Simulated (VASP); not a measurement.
Set up this calculation in VASP 6.6.1, as the native input.

- Task: single point
- Functional: PBE
- Potentials or basis: VASP PAW PBE potentials, release 64 (Al, Si, N)
- Cutoff: 600 eV
- k mesh: 4 × 4 × 3
- Occupations: gaussian, width 0.2 eV
- Spin: no spin polarisation
- Dipole correction: no
- Further INCAR settings: ALGO = Normal; EDIFF = 1e-06; NBANDS = 26

The structure of Al3Si2N3 lies in POSCAR:

```
Al3Si2N3
1.0
    3.2474138982      0.0000000000      0.0000000000
    0.0000000000      3.2474138982      0.0000000000
    0.0000000000      0.0000000000      8.7807160009
Al Si N
3 2 3
Direct
    0.0000000000      0.0000000000      0.2838408660
    0.0000000000      0.0000000000      0.7161591340
    0.5000000000      0.5000000000      0.0000000000
    0.0000000000      0.0000000000      0.0000000000
    0.5000000000      0.5000000000      0.5000000000
    0.5000000000      0.5000000000      0.6995323812
    0.5000000000      0.5000000000      0.3004676188
    0.0000000000      0.0000000000      0.5000000000
```

The cell was generated, and may not be a known phase.

These files were run (other wordings do the same):

INCAR

```
ALGO = Normal
EDIFF = 1E-6
ENCUT = 600
GGA = PE
GGA_COMPAT = F
ISIF = 2
ISMEAR = 0
LASPH = T
LCHARG = F
LREAL = F
LWAVE = F
NBANDS = 26
NELM = 120
PREC = Accurate
SIGMA = 0.2
```

KPOINTS

```
k-points
0
Gamma
  4 4 3
```

Potentials or basis: VASP PAW PBE potentials, release 64 (Al, Si, N).

Launch:

```sh
$ cat potpaw_PBE.64/Al/POTCAR potpaw_PBE.64/Si/POTCAR potpaw_PBE.64/N/POTCAR > POTCAR
$ mpirun -np 1 vasp_std > vasp.out
```

It gave:

* Pressure: 0.0 GPa
* Largest force: 0.050 eV/Å
* Band gap on the k mesh: zero (bands 16 and 17 overlap by 3.53 eV)

Caveat: the k points lie up to 0.48 Å⁻¹ apart, too coarse for converged energies and pressures of a metal.

It took 27 s on 1 thread of Intel Xeon 8481C (shared host), peak memory 0.22 GiB.
